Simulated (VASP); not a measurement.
Here is a VASP 6.6.1 calculation.

Contents of INCAR:

```
PREC = Accurate
ENCUT = 500
EDIFF = 1E-6
ISMEAR = 0
SIGMA = 0.01
LREAL = F
LASPH = T
NELM = 120
ALGO = Normal
ISIF = 2
LWAVE = F
LCHARG = F
GGA = PE
NBANDS = 22
GGA_COMPAT = F
```

Contents of KPOINTS:

```
regular mesh
0
Gamma
  6 6 3
```

File POSCAR:

```
Cl
1.0
    3.0587918585     -2.1883248590      0.0000000000
    3.0587918585      2.1883248590      0.0000000000
    0.0000000000      0.0000000000      7.9849542633
Cl
4
Direct
    0.8700000000      0.1300000000      0.1000000000
    0.6300000000      0.3700000000      0.6000000000
    0.1300000000      0.8700000000      0.9000000000
    0.3700000000      0.6300000000      0.4000000000
```

Potentials or basis: VASP PAW PBE potentials, release 64 (Cl).

Command:

```sh
$ cat potpaw_PBE.64/Cl/POTCAR > POTCAR
$ mpirun -np 1 vasp_std > vasp.out
```

Q: Estimate the pressure.

A: 3.0 GPa.

Q: Estimate the largest force.

A: 0.880 eV/Å.

Q: What does it give for the band gap on the k mesh?

A: 2.86 eV (least direct gap 2.92 eV).

Stress tensor (GPa, compression positive):
```
1.86 0.00 0.00
0.00 2.84 0.00
0.00 0.00 4.40
```

Caveat: the cell stands under pressure; this functional lacks dispersion, which holds the molecules together, so the pressure and a relaxed volume are unreliable. Expect the measured gap to be larger: semilocal functionals such as PBE lack the derivative discontinuity.

Time and hardware: the PBE single point behind this (4 atoms in its input) took 73 s (wall time) on one MPI rank of Intel Xeon (Emerald Rapids). The host was shared with other jobs.
